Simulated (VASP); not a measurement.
Set up this calculation in VASP 6.6.1, as the native input.

* Task: single point
* Functional: PBE
* Potentials or basis: VASP PAW PBE potentials, release 64 (Ta_pv, F)
* Cutoff: 600 eV
* k mesh: 3 × 3 × 3
* Occupations: fermi-dirac, width 0.1 eV
* Spin: no spin polarisation
* Dipole correction: no
* Further INCAR settings: ALGO = Normal; EDIFF = 1e-06; NBANDS = 24

The structure of TaF3 lies in POSCAR:

```
TaF3
1.0
    3.9012000000      0.0000000000      0.0000000000
    0.0000000000      3.9012000000      0.0000000000
    0.0000000000      0.0000000000      3.9012000000
Ta F
1 3
Direct
   -0.0027113016     -0.0009764698      0.0021765885
    0.5054274906      0.0034556668      0.0045553065
   -0.0196759226      0.4947861699     -0.0272166203
    0.0400690785      0.0110593915      0.5019307820
```

One way to write it, as run:

INCAR

```
SYSTEM = TaF3
ALGO     = Normal         ! electronic algorithm
EDIFF    = 1E-6           ! SCF threshold, eV
ENCUT    = 600            ! plane-wave cutoff, eV
GGA      = PE             ! functional
GGA_COMPAT= .False.      
ISIF     = 2              ! what is computed and relaxed
ISMEAR   = -1             ! smearing method
LASPH    = .True.         ! aspherical terms in the spheres
LCHARG   = .False.        ! write CHGCAR
LREAL    = .False.        ! projectors in reciprocal space
LWAVE    = .False.        ! write WAVECAR
NBANDS   = 24             ! bands
NELM     = 120            ! most SCF steps
PREC     = Accurate       ! precision mode
SIGMA    = 0.1            ! smearing width, eV
```

KPOINTS

```
k-points
0
Gamma
  3 3 3
  0 0 0
```

Potentials or basis: VASP PAW PBE potentials, release 64 (Ta_pv, F).

Run with:

```sh
$ cat potpaw_PBE.64/Ta_pv/POTCAR potpaw_PBE.64/F/POTCAR > POTCAR
$ mpirun -np 1 vasp_std > vasp.out
```

Results of the run:

The pressure is 26.3 GPa. The largest force is 1.289 eV/Å. The band gap on the k mesh is zero (bands 16 and 17 overlap by 1.97 eV).

Caveat: the k points lie up to 0.54 Å⁻¹ apart, too coarse for converged energies and pressures of a metal; spin-orbit coupling is left out, which moves the levels of the heavy elements; forces of over 1 eV/Å act on the atoms, so gaps and moduli don't describe the material at rest.

It took 20 s on 1 thread of AMD EPYC 7R13 Processor (Zen 3), with other jobs on the host, peak memory 0.15 GiB.
